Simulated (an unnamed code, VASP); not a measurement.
One calculation of CO2, two programs

The input INCAR:

```
SYSTEM = CO2
  PREC = Accurate
  ENCUT = 600
  EDIFF = 1E-6
  ISMEAR = -1
  SIGMA = 0.05
  LREAL = .False.
  LASPH = .True.
  NELM = 80
  ALGO = Normal
  ISIF = 3
  LWAVE = .False.
  LCHARG = .False.
  GGA = B5
  ALDAX = 1.0
  AGGAX = 1.0
  AGGAC = 1.0
  ALDAC = 0.0
  IVDW = 12
  VDW_S6 = 1.0
  VDW_S8 = 2.6996
  VDW_A1 = 0.4298
  VDW_A2 = 4.2359
  IBRION = 2
  NSW = 60
  EDIFFG = -0.01
```

File KPOINTS:

```
Automatic mesh
0
Gamma
  9 9 9
  0 0 0
```

File POSCAR:

```
CO2
1.0
   -1.9747270000      1.9747270000      3.0140580000
    1.9747270000     -1.9747270000      3.0140580000
    1.9747270000      1.9747270000     -3.0140580000
O C
4 2
Direct
    0.8750000000      0.9597980000      0.5847980000
    0.3750000000      0.2902020000      0.4152020000
    0.0402020000      0.6250000000      0.9152020000
    0.7097980000      0.1250000000      0.0847980000
    0.0000000000      0.0000000000      0.0000000000
    0.7500000000      0.2500000000      0.5000000000
```

Contents of input.yaml:

```yaml
crystal:
  lattice:
    - [-1.974727, 1.974727, 3.014058]
    - [1.974727, -1.974727, 3.014058]
    - [1.974727, 1.974727, -3.014058]
  atoms:
    - { symbol: O, position: [0.875, 0.959798, 0.584798] }
    - { symbol: O, position: [0.375, 0.290202, 0.415202] }
    - { symbol: O, position: [0.040202, 0.625, 0.915202] }
    - { symbol: O, position: [0.709798, 0.125, 0.084798] }
    - { symbol: C, position: [0.0, 0.0, 0.0] }
    - { symbol: C, position: [0.75, 0.25, 0.5] }
hamiltonian:
  xc: blyp
  pseudopotentials: { kind: paw }
  dispersion: d3bj
kpoints:
  mp_grid: { grid: [9, 9, 9] }
scf:
  occupations: { method: fermi_dirac, width: 0.05 }
output:
  forces: true
  stress: true
relax:
  f_tol: 0.01
  max_steps: 40
  cell: { stress_tol: 0.05 }
```

Alike in both runs: task relaxation of cell and atoms; functional BLYP; dispersion D3(BJ); k mesh 9 × 9 × 9; occupations fermi-dirac, width 0.05 eV; no spin polarisation.

|  | VASP | unnamed code |
| --- | --- | --- |
| version | VASP 6.6.1 | unnamed code |
| potentials or method | VASP PAW PBE potentials, release 64 (O, C) | unnamed-code PAW |
| plane-wave cutoff (eV) | 600 | 420 |
| valence electrons in the cell | 32 | 32 |

VASP gave:

* relaxed volume (Å³/atom): 7.84
* relaxed length of the cell vector where the two differ most in proportion (Å): 4.107

Task: Estimate the unnamed code's values.

Result: Relaxed volume (Å³/atom): 7.81; relaxed length of the cell vector where the two differ most in proportion (Å): 4.102.

VASP's potentials were made for PBE, not for BLYP.

Noted on the unnamed code's run: Pulay correction over one GPa; odd divisions of the mesh miss points on the zone boundary, where band edges often lie, so the gap on the mesh can be too wide; the plane-wave basis is chosen anew once the cell has moved, so the energies of steps on either side of that aren't comparable.

How long it took:

- unnamed code: 7.8 s of wall time on 2 threads of an AMD EPYC 9R45 (Zen 5), started by `dft run input.yaml --threads 2 --pin off --max-ram 5632MiB --backend cpu --events-out ev --progress --plain --runs-dir out`.

Each run was timed once on a host shared with other jobs, which can slow it. The unnamed code's time covers its whole relaxation, of 8 steps. The unnamed code was a development build. These times show the scale of the cost.
